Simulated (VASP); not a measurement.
# W3S in VASP: notebook

The runs below take W3S through relaxation of the atoms, with PBE.

Program: VASP 6.6.1. These are calculated values, not measurements. Logs are shortened: lines on timing, memory, paths and dates and some standing lists are left out, and cuts for length are marked.

## Step 1: The cell of the first run

The cell holds a slab with vacuum, 4 atoms: a = 2.855 Å, b = 2.855 Å, c = 20.197 Å, α = 90.00°, β = 90.00°, γ = 120.00°.

## Step 2: Relaxation of the atoms, PBE

Input file INCAR:

```
  PREC = Accurate
  ENCUT = 520
  EDIFF = 1E-6
  ISMEAR = 0
  SIGMA = 0.1
  LREAL = False
  LASPH = True
  NELM = 60
  ALGO = Fast
  ISIF = 2
  LWAVE = False
  LCHARG = False
  LDIPOL = True
  IDIPOL = 3
  DIPOL = 0.5 0.5 0.367
  GGA = PE
  IBRION = 2
  NSW = 36
  EDIFFG = -0.025
```

Input file KPOINTS:

```
regular mesh
0
Gamma
  9 9 1
```

Input file POSCAR:

```
W3S
1.0
    2.8545944806      0.0000000000      0.0000000000
   -1.4272972403      2.4721513377      0.0000000000
    0.0000000000      0.0000000000     20.1971108355
W S
3 1
Selective dynamics
Direct
    0.6666666667      0.3333333333      0.1980481284  F F F
    0.3333333333      0.6666666667      0.3143337982  F F F
    0.0000000000      0.0000000000      0.4306116309  F F F
    0.5000000000      0.3333333333      0.5256444236  F F T
```

Potentials or basis: VASP PAW PBE potentials, release 64 (W_sv, S).

Command:

```bash
$ cat potpaw_PBE.64/W_sv/POTCAR potpaw_PBE.64/S/POTCAR > POTCAR
$ mpirun -np 1 vasp_std > vasp.out
```

OUTCAR:

```text
PREC = Accurate
   ENCUT = 520
   EDIFF = 1E-6
   ISMEAR = 0
   LREAL = False
   LASPH = True
   NELM = 60
   ISIF = 2
   GGA = PE
   IBRION = 2
   NSW = 36
   EDIFFG = -0.025

 ion  position               nearest neighbor table
   1  0.667  0.333  0.198-   2 2.87   2 2.87   2 2.87
   2  0.333  0.667  0.314-   3 2.87   3 2.87   3 2.87   1 2.87   1 2.87   1 2.87
   3  0.000  0.000  0.431-   4 2.30   4 2.57   4 2.83   2 2.87   2 2.87   2 2.87
   4  0.500  0.333  0.526-   3 2.30   3 2.57   3 2.83

  LATTYP: Found a hexagonal cell.
 ALAT       =     2.8545944806
 C/A-ratio  =     7.0752994770

  Lattice vectors:

 A1 = (   2.8545944806,   0.0000000000,   0.0000000000)
 A2 = (  -1.4272972403,   2.4721513377,   0.0000000000)
 A3 = (   0.0000000000,   0.0000000000,  20.1971108355)

Analysis of symmetry for initial positions (statically):
=====================================================================
 Subroutine PRICEL returns:
 Original cell was already a primitive cell.

 Routine SETGRP: Setting up the symmetry group for a
 hexagonal supercell.

 Subroutine GETGRP returns: Found  1 space group operations
 (whereof  1 operations were pure point group operations)
 out of a pool of 24 trial point group operations.

The static configuration has the point symmetry C_1 .

Analysis of symmetry for dynamics (positions and initial velocities):
=====================================================================
 Subroutine PRICEL returns:
 Original cell was already a primitive cell.

 Routine SETGRP: Setting up the symmetry group for a
 hexagonal supercell.

 Subroutine GETGRP returns: Found  1 space group operations
 (whereof  1 operations were pure point group operations)
 out of a pool of 24 trial point group operations.

The dynamic configuration has the point symmetry C_1 .

Analysis of constrained symmetry for selective dynamics:
=====================================================================
 Subroutine PRICEL returns:
 Original cell was already a primitive cell.

 Routine SETGRP: Setting up the symmetry group for a
 hexagonal supercell.

 Subroutine GETGRP returns: Found  1 space group operations
 (whereof  1 operations were pure point group operations)
 out of a pool of 24 trial point group operations.

The constrained configuration has the point symmetry C_1 .

 Subroutine INISYM returns: Found  1 space group operations
 (whereof  1 operations are pure point group operations),
 and found     1 'primitive' translations

----------------------------------------------------------------------------------------

                                     Primitive cell

  volume of cell :     142.5308

  direct lattice vectors                    reciprocal lattice vectors
     2.854594481  0.000000000  0.000000000     0.350312455  0.202252990  0.000000000
    -1.427297240  2.472151338  0.000000000     0.000000000  0.404505980  0.000000000
     0.000000000  0.000000000 20.197110835     0.000000000  0.000000000  0.049512032

  length of vectors
     2.854594481  2.854594481 20.197110835     0.404505980  0.404505980  0.049512032

  position of ions in fractional coordinates (direct lattice)
     0.666666667  0.333333333  0.198048128
     0.333333333  0.666666667  0.314333798
     0.000000000  0.000000000  0.430611631
     0.500000000  0.333333333  0.525644424

  ion indices of the primitive-cell ions
   primitive index   ion index
                 1           1
                 2           2
                 3           3
                 4           4

----------------------------------------------------------------------------------------

 KPOINTS: regular mesh

Automatic generation of k-mesh.
 Grid dimensions read from file:
 generate k-points for:    9    9    1

 Generating k-lattice:

  Cartesian coordinates                     Fractional coordinates (reciprocal lattice)
     0.038923606  0.022472554  0.000000000     0.111111111  0.000000000  0.000000000
     0.000000000  0.044945109  0.000000000     0.000000000  0.111111111  0.000000000
     0.000000000  0.000000000  0.049512032     0.000000000  0.000000000  1.000000000

  Length of vectors
     0.044945109  0.044945109  0.049512032

  Shift w.r.t. Gamma in fractional coordinates (k-lattice)
     0.000000000  0.000000000  0.000000000

 Subroutine IBZKPT returns following result:
 ===========================================

 Found     41 irreducible k-points:

 Following reciprocal coordinates:
            Coordinates               Weight
  0.000000  0.000000  0.000000      1.000000
  0.111111 -0.000000  0.000000      2.000000
  0.000000  0.111111  0.000000      2.000000
 -0.111111  0.111111  0.000000      2.000000
  0.222222 -0.000000  0.000000      2.000000
  0.000000  0.222222  0.000000      2.000000
[... 16 lines left out ...]
  0.333333  0.111111  0.000000      2.000000
 -0.111111  0.444444  0.000000      2.000000
 [... further k-points ...]
   k-points           NKPTS =     41   k-points in BZ     NKDIM =     41   number of bands    NBANDS=     28
   number of dos      NEDOS =    301   number of ions     NIONS =      4
   total plane-waves  NPLWV =  86400
   dimension x,y,z NGX =    24 NGY =   24 NGZ =  150
   dimension x,y,z NGXF=    48 NGYF=   48 NGZF=  300
   ions per type =               3   1
   NGX,Y,Z   is equivalent  to a cutoff of  13.98, 13.98, 12.35 a.u.
   NGXF,Y,Z  is equivalent  to a cutoff of  27.95, 27.95, 24.69 a.u.
 SYSTEM =  unknown system
   PREC   = accura    normal or accurate (medium, high low for compatibility)
   ISTART =      0    job   : 0-new  1-cont  2-samecut
   ICHARG =      2    charge: 1-file 2-atom 10-const
   ISPIN  =      1    spin polarized calculation?
   LNONCOLLINEAR =      F non collinear calculations
   LSORBIT =      F    spin-orbit coupling
   LASPH  =      T    aspherical Exc in radial PAW
   ENCUT  =  520.0 eV  38.22 Ry    6.18 a.u.   5.31  5.31 37.55*2*pi/ulx,y,z
   NELM   =     60;   NELMIN=  2; NELMDL= -5     # of ELM steps
   EDIFF  = 0.1E-05   stopping-criterion for ELM
   LREAL  =      F    real-space projection
   EDIFFG = -.3E-01   stopping-criterion for IOM
   NSW    =     36    number of steps for IOM
   IBRION =      2    ionic relax: 0-MD 1-quasi-New 2-CG
   NFREE  =      1    steps in history (QN), initial steepest desc. (CG)
   ISIF   =      2    stress and relaxation
   ISYM   =      2    0-nonsym 1-usesym 2-fastsym
   POTIM  = 0.5000    time-step for ionic-motion
   TEBEG  =    0.0;   TEEND  =   0.0 temperature during run
   PSTRESS=    0.0 pullay stress
   NELECT =      48.0000    total number of electrons
   NUPDOWN=      -1.0000    fix difference up-down
   EMIN   =  10.00;   EMAX   =-10.00  energy-range for DOS
   EFERMI =   0.00;   METHOD = LEGACY
   ISMEAR =     0;   SIGMA  =   0.10  broadening in eV -4-tet -1-fermi 0-gaus
   EFERMI_NEDOS =   21; number of points for ismear=-14 and -15
   IALGO  =     68    algorithm
   IMIX   =      4    mixing-type and parameters
     AMIX     =   0.40;   BMIX     =  1.00
     AMIX_MAG =   1.60;   BMIX_MAG =  1.00
  volume/ion in A,a.u.               =      35.63       240.46
  Fermi-wavevector in a.u.,A,eV,Ry     =   1.138988  2.152374 17.650740  1.297293
  Thomas-Fermi vector in A             =   2.275692
   LORBIT       =      0    0 simple, 1 ext, 2 COOP (PROOUT), +10 PAW based schemes
   GGA     = PE    functional components
   LHFCALC =     F    Hartree Fock is set to
   AEXX    =    0.0000 exact exchange contribution
   IVDW    =     0    specifies the selected vdW correction
   LEPSILON=     F    determine dielectric tensor
   LRPA    =     F    only Hartree local field effects (RPA)
 conjugate gradient relaxation of ions
 non-spin polarized calculation
 RMM-DIIS sequential band-by-band and
 Gauss-broadening in eV      SIGMA  =   0.10
  energy-cutoff  :      520.00
  volume of cell :      142.53
 maximum number of plane-waves:      3867
 NGX is ok and might be reduce to    24
   NGX = 11   NGY = 11   NGZ = 75

--------------------------------------- Ionic step        1  -------------------------------------------

 number of electron      48.0000001 magnetization

 Free energy of the ion-electron system (eV)
  ---------------------------------------------------
  ext. energy  EPLUGINS =         0.00000000
  ---------------------------------------------------
  free energy    TOTEN  =       -40.41093125 eV

  energy without entropy =      -40.38741567  energy(sigma->0) =      -40.39917346

------------------------ aborting loop because EDIFF is reached ----------------------------------------

  FORCE on cell =-STRESS in cart. coord.  units (eV):
  Direction    XX          YY          ZZ          XY          YZ          ZX
  --------------------------------------------------------------------------------------
  -------------------------------------------------------------------------------------
  Total       -0.4245459     -1.1279566     -0.7357175      0.6425205      0.8995300      3.6776121
  in kB       -4.7722861    -12.6792704     -8.2701413      7.2225221     10.1115447     41.3397433
  external PRESSURE =      -8.5738993 kB  Pullay stress =       0.0000000 kB

 VOLUME and BASIS-vectors are now :
 -----------------------------------------------------------------------------
  energy-cutoff  :      520.00
  volume of cell :      142.53
      direct lattice vectors                 reciprocal lattice vectors
     2.854594481  0.000000000  0.000000000     0.350312455  0.202252990  0.000000000
    -1.427297240  2.472151338  0.000000000     0.000000000  0.404505980  0.000000000
     0.000000000  0.000000000 20.197110835     0.000000000  0.000000000  0.049512032
[... 39 lines left out ...]
 POSITION                                       TOTAL-FORCE (eV/Angst)
 -----------------------------------------------------------------------------------
      1.42730      0.82405      4.00000        -0.028242      0.000744     -0.249893
     -0.00000      1.64810      6.34863        -0.204286      0.031136     -0.024800
      0.00000      0.00000      8.69711        -1.739406     -0.645269      0.747413
      0.95153      0.82405     10.57194         1.971933      0.613390     -0.472720
 -----------------------------------------------------------------------------------
    total drift:                                0.000010      0.000009     -0.000041

  FREE ENERGIE OF THE ION-ELECTRON SYSTEM (eV)
  ---------------------------------------------------
  free  energy   TOTEN  =       -40.4424176379 eV

  energy  without entropy=      -40.4204084732  energy(sigma->0) =      -40.43141306

 dipolmoment           0.000000      0.000000      0.003302 electrons x Angstroem

--------------------------------------- Ionic step        3  -------------------------------------------

 number of electron      48.0000001 magnetization

 dipolmoment           0.000000      0.000000     -0.029249 electrons x Angstroem

 Free energy of the ion-electron system (eV)
  ---------------------------------------------------
  ext. energy  EPLUGINS =         0.00000000
  ---------------------------------------------------
  free energy    TOTEN  =       -40.45173079 eV

  energy without entropy =      -40.43169347  energy(sigma->0) =      -40.44171213

 E-fermi :   2.0043     XC(G=0):  -6.5843

 val. band max:        1.9771853303   @ k =  -0.4444  -0.2222   0.0000
 cond. band min:       2.0266390190   @ k =   0.3333   0.2222   0.0000
 fundamental gap:      0.0494536887
 Fermi energy:         2.0043341301

 k-point     1 :       0.0000    0.0000    0.0000
  band No.  band energies     occupation
      1     -72.1583      2.00000
      2     -71.8552      2.00000
      3     -71.7829      2.00000
      4     -36.6958      2.00000
      5     -36.2952      2.00000
      6     -35.9776      2.00000
[... 20 lines left out ...]
     27       2.3204      0.00001
[... 691 lines left out ...]
      6     -36.3319      2.00000
[... 20 lines left out ...]
     27       4.0364      0.00000
     28       4.4172      0.00000

 [... further k-points ...]

------------------------ aborting loop because EDIFF is reached ----------------------------------------

 vacuum level on the upper side and lower side of the slab       (xc-potential included)        -0.375         0.355

  FORCE on cell =-STRESS in cart. coord.  units (eV):
  Direction    XX          YY          ZZ          XY          YZ          ZX
  --------------------------------------------------------------------------------------
  -------------------------------------------------------------------------------------
  Total        0.8636875     -0.2867347      1.3547813      1.1672716      1.2647701      4.8660011
  in kB        9.7086416     -3.2231616     15.2289883     13.1212062     14.2171794     54.6983290
  external PRESSURE =       7.2381561 kB  Pullay stress =       0.0000000 kB

 VOLUME and BASIS-vectors are now :
 -----------------------------------------------------------------------------
  energy-cutoff  :      520.00
  volume of cell :      142.53
      direct lattice vectors                 reciprocal lattice vectors
     2.854594481  0.000000000  0.000000000     0.350312455  0.202252990  0.000000000
    -1.427297240  2.472151338  0.000000000     0.000000000  0.404505980  0.000000000
     0.000000000  0.000000000 20.197110835     0.000000000  0.000000000  0.049512032

 POSITION                                       TOTAL-FORCE (eV/Angst)
 -----------------------------------------------------------------------------------
      1.42730      0.82405      4.00000        -0.033316     -0.001862     -0.267762
     -0.00000      1.64810      6.34863        -0.221535      0.037801     -0.053831
      0.00000      0.00000      8.69711        -2.026444     -0.768427      0.313119
      0.95153      0.82405     10.53337         2.281295      0.732488      0.008474
 -----------------------------------------------------------------------------------
    total drift:                                0.000004      0.000013     -0.000085

  FREE ENERGIE OF THE ION-ELECTRON SYSTEM (eV)
  ---------------------------------------------------
  free  energy   TOTEN  =       -40.4517307857 eV

  energy  without entropy=      -40.4316934694  energy(sigma->0) =      -40.44171213

 reached required accuracy - stopping structural energy minimisation

 vacuum level on the upper side and lower side of the slab         6.479         7.229
```

It took 18 min on 1 thread of Oxide Virtual Turin-like, shared host; peak memory 0.34 GiB.

Results:

- Free energy: -40.4517 eV
- Energy gained by relaxing: 10.2 meV/atom
- Ionic steps: 3
- Band gap on the k mesh: zero (bands 24 and 25 overlap by 0.38 eV)

Step by step:
| step | energy change (eV) | largest force on free atoms (eV/Å) | pressure (GPa) |
| --- | --- | --- | --- |
| 1 | 0.0000 | 0.9236 | -0.86 |
| 2 | -0.0315 | 0.4727 | -0.05 |
| 3 | -0.0408 | 0.0085 | 0.72 |

Final structure:
```cif
data_structure
_symmetry_space_group_name_H-M 'P 1'
_symmetry_Int_Tables_number 1
_cell_length_a 2.8546
_cell_length_b 2.8546
_cell_length_c 20.1971
_cell_angle_alpha 90.000
_cell_angle_beta 90.000
_cell_angle_gamma 120.000
_cell_volume 142.53
loop_
_atom_site_label
_atom_site_type_symbol
_atom_site_fract_x
_atom_site_fract_y
_atom_site_fract_z
_atom_site_occupancy
W1 W 0.66667 0.33333 0.19805 1
W2 W 0.33333 0.66667 0.31433 1
W3 W 0.00000 0.00000 0.43061 1
S1 S 0.50000 0.33333 0.52153 1
```

Caveat: spin-orbit coupling is left out, which moves the levels of the heavy elements.

[end of part 1 of 2]

The gap in the log of VASP goes by the Fermi energy; the results here count the filled bands.